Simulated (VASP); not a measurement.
Be3ZnSe:

```
CELL_PARAMETERS angstrom
2.60231 1.50245 3.36725
-2.60231 1.50245 3.36725
0.00000 -3.00489 3.36725
ATOMIC_POSITIONS crystal
Be 0.50000 0.50000 0.00000
Be 0.00000 0.50000 0.50000
Be 0.50000 0.00000 0.50000
Zn 0.50000 0.50000 0.50000
Se 0.00000 0.00000 0.00000
```

The cell was generated, and may not be a known phase.

```yaml
Program: VASP 6.6.1
Task: relaxation of cell and atoms
Functional: PBE
Potentials_or_basis: VASP PAW PBE potentials, release 64 (Be, Zn, Se)
Cutoff: 600 eV
k_mesh: 4 × 4 × 4
Occupations: gaussian, width 0.2 eV
Spin: no spin polarisation
```

At the start: pressure -3.7 GPa; volume 15.80 Å³/atom.

Problem. How do energy, volume and symmetry change on relaxing?

Solution. Over 8 steps the energy falls by 253.2 meV/atom; space group R-3m (No. 166, to 0.1 Å) before and after.

Step by step:
| step | energy change (eV) | largest force (eV/Å) | pressure (GPa) | volume (Å³) |
| --- | --- | --- | --- | --- |
| 1 | 0.0000 | 0.0000 | -3.65 | 78.99 |
| 2 | -0.2549 | 0.0000 | -0.50 | 74.87 |
| 3 | -0.5198 | 0.0000 | 7.89 | 67.35 |
| 4 | -0.6670 | 0.0000 | 8.06 | 67.35 |
| 5 | -0.8753 | 0.0000 | 11.32 | 67.01 |
| 6 | -1.0817 | 0.0000 | 7.08 | 70.45 |
| 7 | -1.2625 | 0.0000 | 0.53 | 77.85 |
| 8 | -1.2658 | 0.0000 | -0.21 | 78.97 |

Final structure:
```cif
data_structure
_symmetry_space_group_name_H-M 'P 1'
_symmetry_Int_Tables_number 1
_cell_length_a 5.0405
_cell_length_b 5.0405
_cell_length_c 5.0405
_cell_angle_alpha 54.514
_cell_angle_beta 54.514
_cell_angle_gamma 54.514
_cell_volume 78.97
loop_
_atom_site_label
_atom_site_type_symbol
_atom_site_fract_x
_atom_site_fract_y
_atom_site_fract_z
_atom_site_occupancy
Be1 Be 0.50000 0.50000 0.00000 1
Be2 Be 0.00000 0.50000 0.50000 1
Be3 Be 0.50000 0.00000 0.50000 1
Zn1 Zn 0.50000 0.50000 0.50000 1
Se1 Se 0.00000 0.00000 0.00000 1
```

Caveat: the k points lie up to 0.41 Å⁻¹ apart in the final cell, too coarse for converged energies and pressures of a metal.

Cost: the PBE cell relaxation behind this (5 atoms in its input) took 3.2 min on one MPI rank of Intel Xeon 8481C. Launch command: `mpirun -np 1 vasp_std > vasp.out`. The host was shared, so the time is rough.
